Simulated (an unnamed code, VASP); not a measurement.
## C in VASP and in the unnamed code

```xyz
2
Lattice="2.4665 0.0000 0.0000 -1.2332 2.1360 0.0000 0.0000 0.0000 4.4058" Properties=species:S:1:pos:R:3 pbc="T T T"
C     0.0000    1.4240    2.2029
C     1.2332    0.7120    2.2029
```

Change from the starting cell: the structure that the rattled cell fell into.

Alike in both runs: task relaxation of cell and atoms; functional PBE; k mesh 24 × 24 × 12; occupations gaussian, width 0.1 eV; no spin polarisation.

|  | VASP | unnamed code |
| --- | --- | --- |
| version | VASP 6.6.1 | unnamed code |
| potentials or method | VASP PAW PBE potentials, release 64 (C) | scalar-relativistic, plane waves, PAW |
| plane-wave cutoff (eV) | 600 | 420 |
| valence electrons in the cell | 8 | 8 |

```tsv
	VASP	unnamed code	unnamed code less VASP
gap on the k mesh at the Fermi level, each at its own relaxed structure (eV)	none	none	-
relaxed volume (Å³/atom)	10.88	11.66	+0.775
relaxed length of the cell vector where the two differ most in proportion (Å)	4.131	4.426	+0.2958
```

A gap of «none» marks a metal or a gap that the smearing closes. One of these differences is far larger than is usual between the two programs; its cause wasn't traced.

Time and hardware:

|  | VASP | unnamed code |
| --- | --- | --- |
| wall time | not given | 51 s |
| run on | 1 core | 1 thread |
| processor | Intel Xeon 6975P-C (Granite Rapids) | Intel Xeon at 2.5 GHz (Skylake/Cascade Lake) |
| launch command | `mpirun -np 1 vasp_std > vasp.out` | `dft run input.yaml --threads 1 --pin off --max-ram 2560MiB --backend cpu --events-out ev --progress --plain --runs-dir out` |

Each run was timed once on a shared host, so it is rough. The unnamed code's time covers its whole relaxation, of 4 steps. The unnamed code was a development build.
